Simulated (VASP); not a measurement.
# Cu12O in VASP: further runs

Runs on Cu12O. Level: PBE. Tasks: single point.

All numbers are computed with VASP 6.6.1; they aren't measurements. Logs are shortened: lines on timing, memory, paths and dates and some standing lists are left out, and cuts for length are marked.

## Step 1: The cell of the first run

The cell holds a slab with vacuum, 13 atoms: a = 5.132 Å, b = 5.132 Å, c = 19.028 Å, α = 90.00°, β = 90.00°, γ = 90.00°.

## Step 2: Single point, PBE

INCAR reads:

```
PREC     = Accurate       # precision mode
ENCUT    = 520            # plane-wave cutoff, eV
EDIFF    = 1E-6           # SCF threshold, eV
ISMEAR   = 0              # smearing method
SIGMA    = 0.1            # smearing width, eV
LREAL    = False          # projectors in reciprocal space
LASPH    = True           # aspherical terms in the spheres
NELM     = 80             # most SCF steps
ALGO     = Normal         # electronic algorithm
ISIF     = 2              # what is computed and relaxed
LWAVE    = False          # write WAVECAR
LCHARG   = False          # write CHGCAR
LDIPOL   = True         
IDIPOL   = 3            
DIPOL    = 0.5 0.5 0.317
GGA      = PE             # functional
NBANDS   = 81             # bands
```

KPOINTS reads:

```
regular mesh
0
Gamma
  5 5 1
```

POSCAR reads:

```
Cu12O
1.0
    5.1319544654      0.0000000000      0.0000000000
    0.0000000000      5.1319544654      0.0000000000
    0.0000000000      0.0000000000     19.0279314150
Cu O
12 1
Direct
    0.2500000000      0.2500000000      0.2102172807
    0.2500000000      0.7500000000      0.2102172807
    0.7500000000      0.2500000000      0.2102172807
    0.7500000000      0.7500000000      0.2102172807
    0.0000000000      0.0000000000      0.3029241254
    0.0000000000      0.5000000000      0.3029241254
    0.5000000000      0.0000000000      0.3029241254
    0.5000000000      0.5000000000      0.3029241254
    0.2500000000      0.2500000000      0.3956253179
    0.2500000000      0.7500000000      0.3956253179
    0.7500000000      0.2500000000      0.3956253179
    0.7500000000      0.7500000000      0.3956253179
    0.2500000000      0.2500000000      0.4855842844
```

Potentials or basis: VASP PAW PBE potentials, release 64 (Cu, O).

Launch:

```bash
$ cat potpaw_PBE.64/Cu/POTCAR potpaw_PBE.64/O/POTCAR > POTCAR
$ mpirun -np 1 vasp_std > vasp.out
```

OUTCAR:

```text
PREC = Accurate
   ENCUT = 520
   EDIFF = 1E-6
   ISMEAR = 0
   LREAL = False
   LASPH = True
   NELM = 80
   ISIF = 2
   GGA = PE

 ion  position               nearest neighbor table
   1  0.250  0.250  0.210-   5 2.53   6 2.53   7 2.53   8 2.53   2 2.57   3 2.57   2 2.57   3 2.57

   2  0.250  0.750  0.210-   5 2.53   6 2.53   7 2.53   8 2.53   1 2.57   4 2.57   1 2.57   4 2.57

   3  0.750  0.250  0.210-   5 2.53   6 2.53   7 2.53   8 2.53   1 2.57   4 2.57   4 2.57   1 2.57
[... 15 lines left out ...]
  11  0.750  0.250  0.396-   5 2.53   6 2.53   7 2.53   8 2.53   9 2.57  12 2.57  12 2.57   9 2.57

  12  0.750  0.750  0.396-   5 2.53   6 2.53   7 2.53   8 2.53  10 2.57  11 2.57  11 2.57  10 2.57

  13  0.250  0.250  0.486-   9 1.71

  LATTYP: Found a simple tetragonal cell.
 ALAT       =     5.1319544654
 C/A-ratio  =     3.7077358233

  Lattice vectors:

 A1 = (   5.1319544654,   0.0000000000,   0.0000000000)
 A2 = (   0.0000000000,   5.1319544654,   0.0000000000)
 A3 = (   0.0000000000,   0.0000000000,  19.0279314150)

Analysis of symmetry for initial positions (statically):
=====================================================================
 Subroutine PRICEL returns:
 Original cell was already a primitive cell.

 Routine SETGRP: Setting up the symmetry group for a
 simple tetragonal supercell.

 Subroutine GETGRP returns: Found  8 space group operations
 (whereof  2 operations were pure point group operations)
 out of a pool of 16 trial point group operations.

The static configuration has the point symmetry C_1h.
 The point group associated with its full space group is C_4v.

Analysis of symmetry for dynamics (positions and initial velocities):
=====================================================================
 Subroutine PRICEL returns:
 Original cell was already a primitive cell.

 Routine SETGRP: Setting up the symmetry group for a
 simple tetragonal supercell.

 Subroutine GETGRP returns: Found  8 space group operations
 (whereof  2 operations were pure point group operations)
 out of a pool of 16 trial point group operations.

The dynamic configuration has the point symmetry C_1h.
 The point group associated with its full space group is C_4v.

 Subroutine INISYM returns: Found  8 space group operations
 (whereof  2 operations are pure point group operations),
 and found     1 'primitive' translations

----------------------------------------------------------------------------------------

                                     Primitive cell

  volume of cell :     501.1378

  direct lattice vectors                    reciprocal lattice vectors
     5.131954465  0.000000000  0.000000000     0.194857536  0.000000000  0.000000000
     0.000000000  5.131954465  0.000000000     0.000000000  0.194857536  0.000000000
     0.000000000  0.000000000 19.027931415     0.000000000  0.000000000  0.052554320

  length of vectors
     5.131954465  5.131954465 19.027931415     0.194857536  0.194857536  0.052554320

  position of ions in fractional coordinates (direct lattice)
     0.250000000  0.250000000  0.210217281
     0.250000000  0.750000000  0.210217281
     0.750000000  0.250000000  0.210217281
     0.750000000  0.750000000  0.210217281
     0.000000000  0.000000000  0.302924125
     0.000000000  0.500000000  0.302924125
     0.500000000  0.000000000  0.302924125
     0.500000000  0.500000000  0.302924125
     0.250000000  0.250000000  0.395625318
     0.250000000  0.750000000  0.395625318
     0.750000000  0.250000000  0.395625318
     0.750000000  0.750000000  0.395625318
     0.250000000  0.250000000  0.485584284

  ion indices of the primitive-cell ions
   primitive index   ion index
                 1           1
                 2           2
                 3           3
                 4           4
                 5           5
                 6           6
                 7           7
                 8           8
                 9           9
                10          10
                11          11
                12          12
                13          13

----------------------------------------------------------------------------------------

 KPOINTS: regular mesh

Automatic generation of k-mesh.
 Grid dimensions read from file:
 generate k-points for:    5    5    1

 Generating k-lattice:

  Cartesian coordinates                     Fractional coordinates (reciprocal lattice)
     0.038971507  0.000000000  0.000000000     0.200000000  0.000000000  0.000000000
     0.000000000  0.038971507  0.000000000     0.000000000  0.200000000  0.000000000
     0.000000000  0.000000000  0.052554320     0.000000000  0.000000000  1.000000000

  Length of vectors
     0.038971507  0.038971507  0.052554320

  Shift w.r.t. Gamma in fractional coordinates (k-lattice)
     0.000000000  0.000000000  0.000000000

 Subroutine IBZKPT returns following result:
 ===========================================

 Found      6 irreducible k-points:

 Following reciprocal coordinates:
            Coordinates               Weight
  0.000000  0.000000  0.000000      1.000000
  0.200000  0.000000  0.000000      4.000000
  0.400000  0.000000  0.000000      4.000000
  0.200000  0.200000  0.000000      4.000000
  0.400000  0.200000  0.000000      8.000000
  0.400000  0.400000  0.000000      4.000000
   k-points           NKPTS =      6   k-points in BZ     NKDIM =      6   number of bands    NBANDS=     81
   number of dos      NEDOS =    301   number of ions     NIONS =     13
   total plane-waves  NPLWV = 230400
   dimension x,y,z NGX =    40 NGY =   40 NGZ =  144
   dimension x,y,z NGXF=    80 NGYF=   80 NGZF=  288
   ions per type =              12   1
   NGX,Y,Z   is equivalent  to a cutoff of  12.96, 12.96, 12.58 a.u.
   NGXF,Y,Z  is equivalent  to a cutoff of  25.92, 25.92, 25.16 a.u.
 SYSTEM =  unknown system
   PREC   = accura    normal or accurate (medium, high low for compatibility)
   ISTART =      0    job   : 0-new  1-cont  2-samecut
   ICHARG =      2    charge: 1-file 2-atom 10-const
   ISPIN  =      1    spin polarized calculation?
   LNONCOLLINEAR =      F non collinear calculations
   LSORBIT =      F    spin-orbit coupling
   LASPH  =      T    aspherical Exc in radial PAW
   ENCUT  =  520.0 eV  38.22 Ry    6.18 a.u.   9.54  9.54 35.38*2*pi/ulx,y,z
   NELM   =     80;   NELMIN=  2; NELMDL= -5     # of ELM steps
   EDIFF  = 0.1E-05   stopping-criterion for ELM
   LREAL  =      F    real-space projection
   EDIFFG = 0.1E-04   stopping-criterion for IOM
   NSW    =      0    number of steps for IOM
   IBRION =     -1    ionic relax: 0-MD 1-quasi-New 2-CG
   NFREE  =      0    steps in history (QN), initial steepest desc. (CG)
   ISIF   =      2    stress and relaxation
   ISYM   =      2    0-nonsym 1-usesym 2-fastsym
   POTIM  = 0.5000    time-step for ionic-motion
   TEBEG  =    0.0;   TEEND  =   0.0 temperature during run
   PSTRESS=    0.0 pullay stress
   NELECT =     138.0000    total number of electrons
   NUPDOWN=      -1.0000    fix difference up-down
   EMIN   =  10.00;   EMAX   =-10.00  energy-range for DOS
   EFERMI =   0.00;   METHOD = LEGACY
   ISMEAR =     0;   SIGMA  =   0.10  broadening in eV -4-tet -1-fermi 0-gaus
   EFERMI_NEDOS =   21; number of points for ismear=-14 and -15
   IALGO  =     38    algorithm
   IMIX   =      4    mixing-type and parameters
     AMIX     =   0.40;   BMIX     =  1.00
     AMIX_MAG =   1.60;   BMIX_MAG =  1.00
  volume/ion in A,a.u.               =      38.55       260.14
  Fermi-wavevector in a.u.,A,eV,Ry     =   1.065080  2.012709 15.434380  1.134395
  Thomas-Fermi vector in A             =   2.200620
   LORBIT       =      0    0 simple, 1 ext, 2 COOP (PROOUT), +10 PAW based schemes
   GGA     = PE    functional components
   LHFCALC =     F    Hartree Fock is set to
   AEXX    =    0.0000 exact exchange contribution
   IVDW    =     0    specifies the selected vdW correction
   LEPSILON=     F    determine dielectric tensor
   LRPA    =     F    only Hartree local field effects (RPA)
 non-spin polarized calculation
 Gauss-broadening in eV      SIGMA  =   0.10
  energy-cutoff  :      520.00
  volume of cell :      501.14
 maximum number of plane-waves:     13595
 NGX is ok and might be reduce to    40

 dipolmoment           0.000000      0.000000     -0.330444 electrons x Angstroem

 number of electron     137.9999788 magnetization

 dipolmoment           0.000000      0.000000      0.322073 electrons x Angstroem

 Free energy of the ion-electron system (eV)
  ---------------------------------------------------
  ext. energy  EPLUGINS =         0.00000000
  ---------------------------------------------------
  free energy    TOTEN  =       -44.65031228 eV

  energy without entropy =      -44.60024898  energy(sigma->0) =      -44.62528063

 E-fermi :  -1.6879     XC(G=0):  -4.7560

 val. band max:       -1.7254124365   @ k =   0.0000   0.0000   0.0000
 cond. band min:      -1.6774111822   @ k =   0.2000   0.2000   0.0000
 fundamental gap:      0.0480012542
 Fermi energy:        -1.6879414425

 k-point     1 :       0.0000    0.0000    0.0000
  band No.  band energies     occupation
      1     -18.2393      2.00000
      2     -10.0339      2.00000
      3      -7.4421      2.00000
      4      -6.5635      2.00000
      5      -6.5635      2.00000
      6      -6.4130      2.00000
[... 493 lines left out ...]
     80       4.1863      0.00000
     81       4.2495      0.00000

------------------------ aborting loop because EDIFF is reached ----------------------------------------

 vacuum level on the upper side and lower side of the slab       (xc-potential included)         1.011        -1.169

  FORCE on cell =-STRESS in cart. coord.  units (eV):
  Direction    XX          YY          ZZ          XY          YZ          ZX
  --------------------------------------------------------------------------------------
  -------------------------------------------------------------------------------------
  Total       -3.7510867     -3.7510867      1.4481388      0.0000000     -0.0000000      0.0000000
  in kB      -11.9925219    -11.9925219      4.6298148      0.0000000     -0.0000000      0.0000000
  external PRESSURE =      -6.4517430 kB  Pullay stress =       0.0000000 kB

 VOLUME and BASIS-vectors are now :
 -----------------------------------------------------------------------------
  energy-cutoff  :      520.00
  volume of cell :      501.14
      direct lattice vectors                 reciprocal lattice vectors
     5.131954465  0.000000000  0.000000000     0.194857536  0.000000000  0.000000000
     0.000000000  5.131954465  0.000000000     0.000000000  0.194857536  0.000000000
     0.000000000  0.000000000 19.027931415     0.000000000  0.000000000  0.052554320

 POSITION                                       TOTAL-FORCE (eV/Angst)
 -----------------------------------------------------------------------------------
      1.28299      1.28299      4.00000        -0.000000      0.000000      0.023862
      1.28299      3.84897      4.00000        -0.000000      0.000000     -0.046575
      3.84897      1.28299      4.00000        -0.000000      0.000000     -0.046575
      3.84897      3.84897      4.00000        -0.000000      0.000000     -0.031623
      0.00000      0.00000      5.76402         0.002606      0.002606     -0.117225
      0.00000      2.56598      5.76402         0.002606     -0.002606     -0.117225
      2.56598      0.00000      5.76402        -0.002606      0.002606     -0.117225
      2.56598      2.56598      5.76402        -0.002606     -0.002606     -0.117225
      1.28299      1.28299      7.52793        -0.000000      0.000000     -0.144377
      1.28299      3.84897      7.52793        -0.000000      0.000000      0.307765
      3.84897      1.28299      7.52793         0.000000      0.000000      0.307765
      3.84897      3.84897      7.52793        -0.000000     -0.000000     -0.098953
      1.28299      1.28299      9.23966         0.000000      0.000000      0.197611
 -----------------------------------------------------------------------------------
    total drift:                               -0.000000      0.000000     -0.000138

  FREE ENERGIE OF THE ION-ELECTRON SYSTEM (eV)
  ---------------------------------------------------
  free  energy   TOTEN  =       -44.6503122845 eV

  energy  without entropy=      -44.6002489833  energy(sigma->0) =      -44.62528063

 vacuum level on the upper side and lower side of the slab         5.013         2.783
```

Wall time 11 min (1 thread of Intel Xeon 6975P-C (Granite Rapids), shared host); peak memory 0.58 GiB.

Results:

```
Free energy            : -44.6503 eV
Largest force          : 0.308 eV/Å
Band gap on the k mesh : zero (bands 69 and 70 overlap by 0.64 eV)
```

Forces in eV/Å, atoms in the order of the input:
```
Cu   0.000  0.000  0.024
Cu   0.000  0.000 -0.047
Cu   0.000  0.000 -0.047
Cu   0.000  0.000 -0.032
Cu   0.003  0.003 -0.117
Cu   0.003 -0.003 -0.117
Cu  -0.003  0.003 -0.117
Cu  -0.003 -0.003 -0.117
Cu   0.000  0.000 -0.144
Cu   0.000  0.000  0.308
Cu   0.000  0.000  0.308
Cu   0.000  0.000 -0.099
O    0.000  0.000  0.198
```

Levels at points of the mesh, in eV from the Fermi level:
```tsv
k point	band 65	band 66	band 67	band 68	band 69	band 70	band 71	band 72
(0.00, 0.00, 0.00)	-1.04	-0.96	-0.24	-0.20	-0.04	-0.04	0.20	0.74
```

## Step 3: Single point, PBE

INCAR reads:

```
  ALGO = Normal
  DIPOL = 0.5 0.5 0.313
  EDIFF = 1E-6
  ENCUT = 520
  GGA = PE
  IDIPOL = 3
  ISIF = 2
  ISMEAR = 0
  LASPH = True
  LCHARG = True
  LDIPOL = True
  LELF = True
  LREAL = False
  LVACPOTAV = True
  LVHAR = True
  LWAVE = False
  NBANDS = 81
  NELM = 100
  PREC = Accurate
  SIGMA = 0.1
```

KPOINTS reads:

```
k-points
0
Gamma
  5 5 1
```

Changes to POSCAR since step 2:

```diff
@@ -20,2 +20,2 @@
     0.7500000000      0.7500000000      0.3956253179
-    0.2500000000      0.2500000000      0.4855842844
+    0.5000000000      0.5000000000      0.4399722063
```

Potentials or basis: VASP PAW PBE potentials, release 64 (Cu, O).

Launch:

```bash
$ cat potpaw_PBE.64/Cu/POTCAR potpaw_PBE.64/O/POTCAR > POTCAR
$ mpirun -np 1 vasp_std > vasp.out
```

It took 9.3 min on 1 thread of Intel Xeon 6975P-C (Granite Rapids), shared host; peak memory 0.56 GiB.

It converged, with:

```yaml
Free_energy: -46.6613 eV
Largest_force: 0.898 eV/Å
Band_gap_on_the_k_mesh: zero (bands 69 and 70 overlap by 0.58 eV)
```

Forces in eV/Å, atoms in the order of the input:
```
Cu   0.013  0.013 -0.023
Cu   0.013 -0.013 -0.023
Cu  -0.013  0.013 -0.023
Cu  -0.013 -0.013 -0.023
Cu   0.000  0.000  0.315
Cu   0.000  0.000 -0.101
Cu   0.000  0.000 -0.101
Cu   0.000  0.000 -0.898
Cu  -0.173 -0.173  0.212
Cu  -0.173  0.173  0.212
Cu   0.173 -0.173  0.212
Cu   0.173  0.173  0.212
O    0.000  0.000  0.030
```

Levels at points of the mesh, in eV from the Fermi level:
```tsv
k point	band 66	band 67	band 68	band 69	band 70	band 71	band 72	band 73
(0.00, 0.00, 0.00)	-1.05	-0.49	-0.26	-0.26	-0.12	-0.07	-0.06	1.70
```

With open d or f shells a metallic result of PBE can be an artefact of self-interaction; +U or a hybrid may open a gap.

The gap in the log of VASP goes by the Fermi energy; the results here count the filled bands.